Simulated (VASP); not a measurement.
# CaB6 (Pm-3m) in VASP: further runs

CaB6 is run at these levels: PBE; tasks: single point, relaxation of cell and atoms.

Program: VASP 6.6.1. These are calculated values, not measurements. Logs are shortened: lines on timing, memory, paths and dates and some standing lists are left out, and cuts for length are marked.

**1. The cell of the first run**

It takes space group Pm-3m (No. 221, cubic). Conventional cell: a = 4.147 Å, b = 4.147 Å, c = 4.147 Å, α = 90.00°, β = 90.00°, γ = 90.00°. Ca (site symmetry m-3m) has 24 B at 3.05 Å and 6 Ca at 4.15 Å within 4.2 Å. Within 2.2 Å of B (site symmetry 4mm) lie 5 B at 1.67 to 1.75 Å.

**2. Single point, PBE**

File INCAR:

```
  ALGO = Normal
  EDIFF = 1E-6
  ENCUT = 520
  GGA = PE
  ISIF = 2
  ISMEAR = 0
  LASPH = T
  LCHARG = F
  LREAL = F
  LWAVE = F
  NBANDS = 23
  NELM = 100
  PREC = Accurate
  SIGMA = 0.05
```

File KPOINTS:

```
k-points
0
Gamma
  6 6 6
```

File POSCAR:

```
CaB6
1.0
    4.1470035727      0.0000000000      0.0000000000
    0.0000000000      4.1470035727      0.0000000000
    0.0000000000      0.0000000000      4.1470035727
Ca B
1 6
Direct
    0.0000000000      0.0000000000      0.0000000000
    0.2016557291      0.5000000000      0.5000000000
    0.7983442709      0.5000000000      0.5000000000
    0.5000000000      0.5000000000      0.2016557291
    0.5000000000      0.5000000000      0.7983442709
    0.5000000000      0.2016557291      0.5000000000
    0.5000000000      0.7983442709      0.5000000000
```

Potentials or basis: VASP PAW PBE potentials, release 64 (Ca_sv, B).

The run is started by

```
cat potpaw_PBE.64/Ca_sv/POTCAR potpaw_PBE.64/B/POTCAR > POTCAR
mpirun -np 1 vasp_std > vasp.out
```

OUTCAR:

```text
EDIFF = 1E-6
   ENCUT = 520
   GGA = PE
   ISIF = 2
   ISMEAR = 0
   LASPH = T
   LREAL = F
   NELM = 100
   PREC = Accurate

 ion  position               nearest neighbor table
   1  0.000  0.000  0.000-
   2  0.202  0.500  0.500-   3 1.67   4 1.75   5 1.75   6 1.75   7 1.75
   3  0.798  0.500  0.500-   2 1.67   4 1.75   5 1.75   6 1.75   7 1.75
   4  0.500  0.500  0.202-   5 1.67   3 1.75   2 1.75   6 1.75   7 1.75
   5  0.500  0.500  0.798-   4 1.67   3 1.75   2 1.75   6 1.75   7 1.75
   6  0.500  0.202  0.500-   7 1.67   3 1.75   4 1.75   5 1.75   2 1.75
   7  0.500  0.798  0.500-   6 1.67   3 1.75   4 1.75   5 1.75   2 1.75

  LATTYP: Found a simple cubic cell.
 ALAT       =     4.1470035727

  Lattice vectors:

 A1 = (   4.1470035727,   0.0000000000,   0.0000000000)
 A2 = (   0.0000000000,   4.1470035727,   0.0000000000)
 A3 = (   0.0000000000,   0.0000000000,   4.1470035727)

Analysis of symmetry for initial positions (statically):
=====================================================================
 Subroutine PRICEL returns:
 Original cell was already a primitive cell.

 Routine SETGRP: Setting up the symmetry group for a
 simple cubic supercell.

 Subroutine GETGRP returns: Found 48 space group operations
 (whereof 48 operations were pure point group operations)
 out of a pool of 48 trial point group operations.

The static configuration has the point symmetry O_h .

Analysis of symmetry for dynamics (positions and initial velocities):
=====================================================================
 Subroutine PRICEL returns:
 Original cell was already a primitive cell.

 Routine SETGRP: Setting up the symmetry group for a
 simple cubic supercell.

 Subroutine GETGRP returns: Found 48 space group operations
 (whereof 48 operations were pure point group operations)
 out of a pool of 48 trial point group operations.

The dynamic configuration has the point symmetry O_h .

 Subroutine INISYM returns: Found 48 space group operations
 (whereof 48 operations are pure point group operations),
 and found     1 'primitive' translations

----------------------------------------------------------------------------------------

                                     Primitive cell

  volume of cell :      71.3187

  direct lattice vectors                    reciprocal lattice vectors
     4.147003573  0.000000000  0.000000000     0.241137964  0.000000000  0.000000000
     0.000000000  4.147003573  0.000000000     0.000000000  0.241137964  0.000000000
     0.000000000  0.000000000  4.147003573     0.000000000  0.000000000  0.241137964

  length of vectors
     4.147003573  4.147003573  4.147003573     0.241137964  0.241137964  0.241137964

  position of ions in fractional coordinates (direct lattice)
     0.000000000  0.000000000  0.000000000
     0.201655729  0.500000000  0.500000000
     0.798344271  0.500000000  0.500000000
     0.500000000  0.500000000  0.201655729
     0.500000000  0.500000000  0.798344271
     0.500000000  0.201655729  0.500000000
     0.500000000  0.798344271  0.500000000

  ion indices of the primitive-cell ions
   primitive index   ion index
                 1           1
                 2           2
                 3           3
                 4           4
                 5           5
                 6           6
                 7           7

----------------------------------------------------------------------------------------

 KPOINTS: k-points

Automatic generation of k-mesh.
 Grid dimensions read from file:
 generate k-points for:    6    6    6

 Generating k-lattice:

  Cartesian coordinates                     Fractional coordinates (reciprocal lattice)
     0.040189661  0.000000000  0.000000000     0.166666667  0.000000000  0.000000000
     0.000000000  0.040189661  0.000000000     0.000000000  0.166666667  0.000000000
     0.000000000  0.000000000  0.040189661     0.000000000  0.000000000  0.166666667

  Length of vectors
     0.040189661  0.040189661  0.040189661

  Shift w.r.t. Gamma in fractional coordinates (k-lattice)
     0.000000000  0.000000000  0.000000000

 Subroutine IBZKPT returns following result:
 ===========================================

 Found     20 irreducible k-points:

 Following reciprocal coordinates:
            Coordinates               Weight
  0.000000  0.000000  0.000000      1.000000
  0.166667  0.000000  0.000000      6.000000
  0.333333  0.000000  0.000000      6.000000
  0.500000  0.000000  0.000000      3.000000
  0.166667  0.166667  0.000000     12.000000
  0.333333  0.166667  0.000000     24.000000
[... 12 lines left out ...]
  0.500000  0.500000  0.333333      6.000000
  0.500000  0.500000  0.500000      1.000000
   k-points           NKPTS =     20   k-points in BZ     NKDIM =     20   number of bands    NBANDS=     23
   number of dos      NEDOS =    301   number of ions     NIONS =      7
   total plane-waves  NPLWV =  32768
   dimension x,y,z NGX =    32 NGY =   32 NGZ =   32
   dimension x,y,z NGXF=    64 NGYF=   64 NGZF=   64
   ions per type =               1   6
   NGX,Y,Z   is equivalent  to a cutoff of  12.83, 12.83, 12.83 a.u.
   NGXF,Y,Z  is equivalent  to a cutoff of  25.66, 25.66, 25.66 a.u.
 SYSTEM =  unknown system
   PREC   = accura    normal or accurate (medium, high low for compatibility)
   ISTART =      0    job   : 0-new  1-cont  2-samecut
   ICHARG =      2    charge: 1-file 2-atom 10-const
   ISPIN  =      1    spin polarized calculation?
   LNONCOLLINEAR =      F non collinear calculations
   LSORBIT =      F    spin-orbit coupling
   LASPH  =      T    aspherical Exc in radial PAW
   ENCUT  =  520.0 eV  38.22 Ry    6.18 a.u.   7.71  7.71  7.71*2*pi/ulx,y,z
   NELM   =    100;   NELMIN=  2; NELMDL= -5     # of ELM steps
   EDIFF  = 0.1E-05   stopping-criterion for ELM
   LREAL  =      F    real-space projection
   EDIFFG = 0.1E-04   stopping-criterion for IOM
   NSW    =      0    number of steps for IOM
   IBRION =     -1    ionic relax: 0-MD 1-quasi-New 2-CG
   NFREE  =      0    steps in history (QN), initial steepest desc. (CG)
   ISIF   =      2    stress and relaxation
   ISYM   =      2    0-nonsym 1-usesym 2-fastsym
   POTIM  = 0.5000    time-step for ionic-motion
   TEBEG  =    0.0;   TEEND  =   0.0 temperature during run
   PSTRESS=    0.0 pullay stress
   NELECT =      28.0000    total number of electrons
   NUPDOWN=      -1.0000    fix difference up-down
   EMIN   =  10.00;   EMAX   =-10.00  energy-range for DOS
   EFERMI =   0.00;   METHOD = LEGACY
   ISMEAR =     0;   SIGMA  =   0.05  broadening in eV -4-tet -1-fermi 0-gaus
   EFERMI_NEDOS =   21; number of points for ismear=-14 and -15
   IALGO  =     38    algorithm
   IMIX   =      4    mixing-type and parameters
     AMIX     =   0.40;   BMIX     =  1.00
     AMIX_MAG =   1.60;   BMIX_MAG =  1.00
  volume/ion in A,a.u.               =      10.19        68.75
  Fermi-wavevector in a.u.,A,eV,Ry     =   1.198744  2.265298 19.551396  1.436987
  Thomas-Fermi vector in A             =   2.334625
   LORBIT       =      0    0 simple, 1 ext, 2 COOP (PROOUT), +10 PAW based schemes
   GGA     = PE    functional components
   LHFCALC =     F    Hartree Fock is set to
   AEXX    =    0.0000 exact exchange contribution
   IVDW    =     0    specifies the selected vdW correction
   LEPSILON=     F    determine dielectric tensor
   LRPA    =     F    only Hartree local field effects (RPA)
 non-spin polarized calculation
 Gauss-broadening in eV      SIGMA  =   0.05
  energy-cutoff  :      520.00
  volume of cell :       71.32
 maximum number of plane-waves:      1936
 NGX is ok and might be reduce to    32

 number of electron      28.0000006 magnetization

 Free energy of the ion-electron system (eV)
  ---------------------------------------------------
  ext. energy  EPLUGINS =         0.00000000
  ---------------------------------------------------
  free energy    TOTEN  =       -45.01515346 eV

  energy without entropy =      -45.01481786  energy(sigma->0) =      -45.01498566

 E-fermi :   4.6683     XC(G=0): -10.5687

 val. band max:        4.6069348353   @ k =   0.3333   0.0000   0.0000
 cond. band min:       4.7166692115   @ k =   0.5000   0.0000   0.0000
 fundamental gap:      0.1097343762
 Fermi energy:         4.6682616786

 k-point     1 :       0.0000    0.0000    0.0000
  band No.  band energies     occupation
      1     -36.5063      2.00000
      2     -17.4907      2.00000
      3     -17.4907      2.00000
      4     -17.4907      2.00000
      5      -9.7875      2.00000
      6      -2.2154      2.00000
[... 15 lines left out ...]
     22       9.3938      0.00000
     23      10.5261      0.00000

 k-point     2 :       0.1667    0.0000    0.0000
  band No.  band energies     occupation
      1     -36.5057      2.00000
      2     -17.5053      2.00000
      3     -17.4890      2.00000
      4     -17.4890      2.00000
      5      -9.6991      2.00000
      6      -3.3223      2.00000
[... 15 lines left out ...]
     22       9.3973      0.00000
     23       9.7907      0.00000

 k-point     3 :       0.3333    0.0000    0.0000
  band No.  band energies     occupation
      1     -36.5045      2.00000
      2     -17.5344      2.00000
      3     -17.4857      2.00000
      4     -17.4857      2.00000
      5      -9.5028      2.00000
      6      -4.3877      2.00000
[... 15 lines left out ...]
     22      10.3880      0.00000
     23      10.6174      0.00000
[... 391 lines left out ...]
 k-point    19 :       0.5000    0.5000    0.3333
  band No.  band energies     occupation
      1     -36.5000      2.00000
      2     -17.5294      2.00000
      3     -17.5294      2.00000
      4     -17.5147      2.00000
      5      -8.9674      2.00000
      6      -3.9138      2.00000
[... 15 lines left out ...]
     22      11.0676      0.00000
     23      11.2160      0.00000

 k-point    20 :       0.5000    0.5000    0.5000
  band No.  band energies     occupation
      1     -36.4994      2.00000
      2     -17.5269      2.00000
      3     -17.5269      2.00000
      4     -17.5269      2.00000
      5      -8.8918      2.00000
      6      -3.8367      2.00000
[... 15 lines left out ...]
     22      12.5898      0.00000
     23      12.5898      0.00000

------------------------ aborting loop because EDIFF is reached ----------------------------------------

  FORCE on cell =-STRESS in cart. coord.  units (eV):
  Direction    XX          YY          ZZ          XY          YZ          ZX
  --------------------------------------------------------------------------------------
  -------------------------------------------------------------------------------------
  Total        0.0520811      0.0520811      0.0520811     -0.0000000      0.0000000     -0.0000000
  in kB        1.1700038      1.1700038      1.1700038     -0.0000000      0.0000000     -0.0000000
  external PRESSURE =       1.1700038 kB  Pullay stress =       0.0000000 kB

 VOLUME and BASIS-vectors are now :
 -----------------------------------------------------------------------------
  energy-cutoff  :      520.00
  volume of cell :       71.32
      direct lattice vectors                 reciprocal lattice vectors
     4.147003573  0.000000000  0.000000000     0.241137964  0.000000000  0.000000000
     0.000000000  4.147003573  0.000000000     0.000000000  0.241137964  0.000000000
     0.000000000  0.000000000  4.147003573     0.000000000  0.000000000  0.241137964

 POSITION                                       TOTAL-FORCE (eV/Angst)
 -----------------------------------------------------------------------------------
      0.00000      0.00000      0.00000         0.000000      0.000000      0.000000
      0.83627      2.07350      2.07350        -0.016180     -0.000000     -0.000000
      3.31074      2.07350      2.07350         0.016180      0.000000      0.000000
      2.07350      2.07350      0.83627        -0.000000     -0.000000     -0.016180
      2.07350      2.07350      3.31074         0.000000      0.000000      0.016180
      2.07350      0.83627      2.07350        -0.000000     -0.016180     -0.000000
      2.07350      3.31074      2.07350         0.000000      0.016180      0.000000
 -----------------------------------------------------------------------------------
    total drift:                               -0.000000      0.000000      0.000000

  FREE ENERGIE OF THE ION-ELECTRON SYSTEM (eV)
  ---------------------------------------------------
  free  energy   TOTEN  =       -45.0151534551 eV

  energy  without entropy=      -45.0148178615  energy(sigma->0) =      -45.01498566
```

Run time: 25 s. Hardware: 1 thread of Intel Xeon 8481C, shared host; peak memory 0.18 GiB.

What came out:

| Property | Result |
| --- | --- |
| Free energy | -45.0152 eV |
| Pressure | 0.1 GPa |
| Largest force | 0.016 eV/Å |
| Band gap on the k mesh | 0.11 eV (least direct gap 0.15 eV) |

Forces in eV/Å, atoms in the order of the input:
```
Ca   0.000  0.000  0.000
B   -0.016  0.000  0.000
B    0.016  0.000  0.000
B    0.000  0.000 -0.016
B    0.000  0.000  0.016
B    0.000 -0.016  0.000
B    0.000  0.016  0.000
```

A k mesh can miss the band edges.

**3. Relaxation of cell and atoms, PBE**

This run uses another cell than the first one, of 10.48 Å³/atom.

File INCAR:

```
SYSTEM = CaB6
ALGO     = Normal         ! electronic algorithm
EDIFF    = 1E-7           ! SCF threshold, eV
EDIFFG   = -0.01          ! ionic threshold
ENCUT    = 600            ! plane-wave cutoff, eV
GGA      = PE             ! functional
IBRION   = 2              ! ionic algorithm
ISIF     = 3              ! what is computed and relaxed
ISMEAR   = 0              ! smearing method
LASPH    = .True.         ! aspherical terms in the spheres
LCHARG   = .False.        ! write CHGCAR
LREAL    = .False.        ! projectors in reciprocal space
LWAVE    = .False.        ! write WAVECAR
NELM     = 80             ! most SCF steps
NSW      = 80             ! ionic steps
PREC     = Accurate       ! precision mode
SIGMA    = 0.05           ! smearing width, eV
```

File KPOINTS:

```
k-points
0
Gamma
  6 6 6
  0 0 0
```

File POSCAR:

```
CaB6
1.0
    4.1862704094      0.0000000000      0.0000000000
    0.0000000000      4.1862704094      0.0000000000
    0.0000000000      0.0000000000      4.1862704094
Ca B
1 6
Direct
    0.0000000000      0.0000000000      0.0000000000
    0.2117000000      0.5000000000      0.5000000000
    0.7883000000      0.5000000000      0.5000000000
    0.5000000000      0.5000000000      0.2117000000
    0.5000000000      0.5000000000      0.7883000000
    0.5000000000      0.2117000000      0.5000000000
    0.5000000000      0.7883000000      0.5000000000
```

Potentials or basis: VASP PAW PBE potentials, release 64 (Ca_sv, B).

The run is started by

```
cat potpaw_PBE.64/Ca_sv/POTCAR potpaw_PBE.64/B/POTCAR > POTCAR
mpirun -np 1 vasp_std > vasp.out
```

It took 2.8 min on 1 thread of Intel Xeon 8481C, shared host; peak memory 0.23 GiB.

Results (log left out):

```
Free energy                           : -45.0215 eV
Relaxed volume                        : 10.20 Å³/atom
Relaxed cell                          : a = 4.148 Å, b = 4.148 Å, c = 4.148 Å, α = 90.00°, β = 90.00°, γ = 90.00°
Space group after relaxing (to 0.1 Å) : Pm-3m (No. 221)
Energy gained by relaxing             : 42.8 meV/atom
Ionic steps                           : 7
Pressure after relaxing               : 0.0 GPa
Band gap on the k mesh                : 0.11 eV (least direct gap 0.15 eV)
```

Step by step:
| step | energy change (eV) | largest force (eV/Å) | pressure (GPa) | volume (Å³) |
| --- | --- | --- | --- | --- |
| 1 | 0.0000 | 2.3375 | 0.07 | 73.36 |
| 2 | 0.6858 | 4.5158 | -4.39 | 73.41 |
| 3 | -0.2741 | 0.0157 | -3.98 | 73.38 |
| 4 | -0.2981 | 0.1222 | 0.66 | 71.00 |
| 5 | -0.2991 | 0.0999 | -0.17 | 71.40 |
| 6 | -0.2982 | 0.1691 | 0.29 | 71.31 |
| 7 | -0.2996 | 0.0002 | 0.00 | 71.37 |

Final structure:
```yaml
crystal:
  lattice:
    - [4.14793, 0.00000, 0.00000]
    - [0.00000, 4.14793, 0.00000]
    - [0.00000, 0.00000, 4.14793]
  atoms:
    - { symbol: Ca, position: [0.00000, 0.00000, 0.00000] }
    - { symbol: B, position: [0.20160, 0.50000, 0.50000] }
    - { symbol: B, position: [0.79840, 0.50000, 0.50000] }
    - { symbol: B, position: [0.50000, 0.50000, 0.20160] }
    - { symbol: B, position: [0.50000, 0.50000, 0.79840] }
    - { symbol: B, position: [0.50000, 0.20160, 0.50000] }
    - { symbol: B, position: [0.50000, 0.79840, 0.50000] }
```

Levels at points of the mesh, in eV from the valence-band top:
```csv
k point,band 10,band 11,band 12,band 13,band 14,band 15,band 16,band 17,band 18
"(0.00, 0.00, 0.00)",-5.27,-5.27,-0.28,-0.28,-0.28,2.86,2.86,2.86,3.41
"(0.50, 0.00, 0.00)",-4.87,-2.34,-2.34,-1.74,-0.04,0.11,3.24,3.24,3.89
"(0.50, 0.50, 0.00)",-4.90,-2.65,-2.65,-1.44,-1.44,3.11,3.11,4.10,4.39
"(0.50, 0.50, 0.50)",-4.31,-4.31,-1.05,-1.05,-1.05,4.29,4.78,4.78,4.87
```

A k mesh can miss the band edges.
